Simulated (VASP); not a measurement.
# Sm4TaI: relaxation of cell and atoms with PBE

The system is Sm4TaI.

```
CELL_PARAMETERS angstrom
5.27210 0.00000 0.00000
0.00000 5.27210 0.00000
0.00000 0.00000 7.30566
ATOMIC_POSITIONS crystal
Sm 0.00000 0.50000 0.22951
Sm 0.50000 0.00000 0.22951
Sm 0.00000 0.50000 0.77049
Sm 0.50000 0.00000 0.77049
Ta 0.50000 0.50000 0.00000
I 0.50000 0.50000 0.50000
```

The cell was generated, and may not be a known phase.

| Property | Result |
| --- | --- |
| Program | VASP 6.6.1 |
| Task | relaxation of cell and atoms |
| Functional | PBE |
| Potentials or basis | VASP PAW PBE potentials, release 64 (Sm_3, Ta_pv, I), 4f in core |
| Cutoff | 500 eV |
| k mesh | 8 × 8 × 6 |
| Occupations | gaussian, width 0.1 eV |
| Spin | no spin polarisation |
| Dipole correction | no |
| Further INCAR settings | ALGO = Normal; EDIFF = 1e-07; IBRION = 2; EDIFFG = -0.01; NSW = 100; ISIF = 3 |

| Item | Value |
| --- | --- |
| Relaxed volume | 33.98 Å³/atom |
| Relaxed cell | a = 5.271 Å, b = 5.271 Å, c = 7.340 Å, α = 90.00°, β = 90.00°, γ = 90.00° |
| Space group after relaxing (to 0.1 Å) | P4/mmm (No. 123) |
| Energy gained by relaxing | 0.4 meV/atom |
| Ionic steps | 5 |
| Pressure after relaxing | 0.0 GPa |
| Largest force after relaxing | 0.006 eV/Å |
| Band gap on the k mesh | zero (bands 31 and 32 overlap by 0.54 eV) |

Forces on the atoms (eV/Å):
```
Sm   0.000  0.000  0.006
Sm   0.000  0.000  0.006
Sm   0.000  0.000 -0.006
Sm   0.000  0.000 -0.006
Ta   0.000  0.000  0.000
I    0.000  0.000  0.000
```

The path:
```
step  energy change (eV)  largest force (eV/Å)  pressure (GPa)  volume (Å³)
   1              0.0000                0.0905            0.25       203.06
   2             -0.0021                0.0288           -0.11       204.59
   3             -0.0021                0.0332           -0.09       204.48
   4             -0.0025                0.0175           -0.04       204.15
   5             -0.0026                0.0056            0.00       203.91
```

Final structure:
```
Sm Ta I
1.0
     5.27073    0.00000    0.00000
     0.00000    5.27073    0.00000
     0.00000    0.00000    7.33986
Sm Ta I
4 1 1
Cartesian
  0.0000 2.6354 1.6925
  2.6354 0.0000 1.6925
  0.0000 2.6354 5.6474
  2.6354 0.0000 5.6474
  2.6354 2.6354 0.0000
  2.6354 2.6354 3.6699
```

Levels at points of the mesh, in eV from the Fermi level:
```csv
k point,band 27,band 28,band 29,band 30,band 31,band 32,band 33,band 34,band 35,band 36
"(0.00, 0.00, 0.00)",-1.24,-0.74,-0.51,0.17,0.24,0.24,0.39,0.39,0.94,1.56
"(0.50, 0.00, 0.00)",-1.07,-0.74,-0.55,-0.11,-0.02,0.40,0.44,0.45,0.88,1.58
"(0.50, 0.50, 0.00)",-1.64,-0.48,-0.29,-0.29,-0.26,0.07,0.07,0.11,1.68,1.68
"(0.00, 0.00, 0.50)",-1.01,-0.57,-0.43,-0.21,0.03,0.03,0.11,0.28,0.28,0.99
"(0.50, 0.00, 0.50)",-0.57,-0.39,-0.14,-0.06,0.07,0.44,0.59,0.73,0.79,0.95
"(0.50, 0.50, 0.50)",-1.21,-0.92,-0.92,-0.74,-0.30,1.00,1.00,1.42,1.44,1.44
```

Run time: 24 min on 1 thread of Intel(R) Xeon(R) Platinum 8375C CPU @ 2.90GHz (Ice Lake), with other jobs on the host, peak memory 0.58 GiB.

Caveat: spin-orbit coupling is left out, which moves the levels of the heavy elements; the 4f electrons are frozen in the core, so they carry no moment and show no levels; the run has no spin polarisation. Spin polarisation is off, so any magnetic state and its effect on volume and gap are missing.
